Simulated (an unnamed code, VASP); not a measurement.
**Pt: VASP beside the unnamed code**

The input INCAR:

```
SYSTEM = Pt
PREC     = Accurate       ! precision mode
ENCUT    = 500            ! plane-wave cutoff, eV
EDIFF    = 1E-6           ! SCF threshold, eV
ISMEAR   = 0              ! smearing method
SIGMA    = 0.1            ! smearing width, eV
LREAL    = .False.        ! projectors in reciprocal space
LASPH    = .True.         ! aspherical terms in the spheres
NELM     = 120            ! most SCF steps
ALGO     = Normal         ! electronic algorithm
ISIF     = 2              ! what is computed and relaxed
LWAVE    = .False.        ! write WAVECAR
LCHARG   = .False.        ! write CHGCAR
GGA      = CA             ! functional
NBANDS   = 11             ! bands
GGA_COMPAT= .False.
```

The input KPOINTS:

```
Automatic mesh
0
Gamma
  8 8 8
  0 0 0
```

POSCAR

```
Pt
1.0
    0.0000000000      1.9600000000      1.9600000000
    1.9600000000      0.0000000000      1.9600000000
    1.9600000000      1.9600000000      0.0000000000
Pt
1
Direct
    0.0000000000      0.0000000000      0.0000000000
```

Input for the unnamed code:

```yaml
crystal:
  lattice:
    - [0.0, 1.96, 1.96]
    - [1.96, 0.0, 1.96]
    - [1.96, 1.96, 0.0]
  atoms:
    - { symbol: Pt, position: [0.0, 0.0, 0.0] }
basis:
  ecutwfc: 420
kpoints:
  mp_grid: { grid: [8, 8, 8] }
hamiltonian:
  xc: lda
  pseudopotentials: { kind: paw, paw: { folder: soft_1 } }
scf:
  occupations: { method: gaussian, width: 0.1 }
output:
  forces: true
  stress: true
  eigenvalues: true
```

Alike in both runs: task single point; functional LDA; k mesh 8 × 8 × 8; occupations gaussian, width 0.1 eV; no spin polarisation.

```csv
,VASP,unnamed code
version,VASP 6.6.1,unnamed code
potentials or method,"VASP PAW LDA potentials, release 64 (Pt), cutoff 500 eV","scalar-relativistic, plane waves, PAW"
valence electrons in the cell,10,18
```

VASP gave:

- gap on the k mesh at the Fermi level (eV): none
- pressure (GPa): -5.8

**Question.** Estimate the unnamed code's values.

**Answer.** gap on the k mesh at the Fermi level (eV): none; pressure (GPa): -6.5.

LDA's correlation is that of Perdew and Zunger in VASP and of Perdew and Wang (1992) in the unnamed code. A gap of «none» marks a metal or a gap that the smearing closes. VASP's potentials hold 10 valence electrons a cell and the unnamed code's 18, so a difference there can come from the potentials and not from the codes.

Neither program's run includes spin-orbit coupling.

How long it took:

|  | VASP | unnamed code |
| --- | --- | --- |
| wall time | not given | 0.36 s |
| run on | 1 core | 4 threads |
| processor | AMD EPYC 9R45 (Zen 5) | Intel Xeon Platinum 8488C (Sapphire Rapids) |
| launch command | `mpirun -np 1 vasp_std > vasp.out` | `dft run input.yaml --threads 4 --pin off --max-ram 12288MiB --backend cpu --events-out ev --progress --plain --runs-dir out` |

Each run was timed once on a shared host, so it is rough. A run may also have computed things that aren't shown. The unnamed code was a development build.
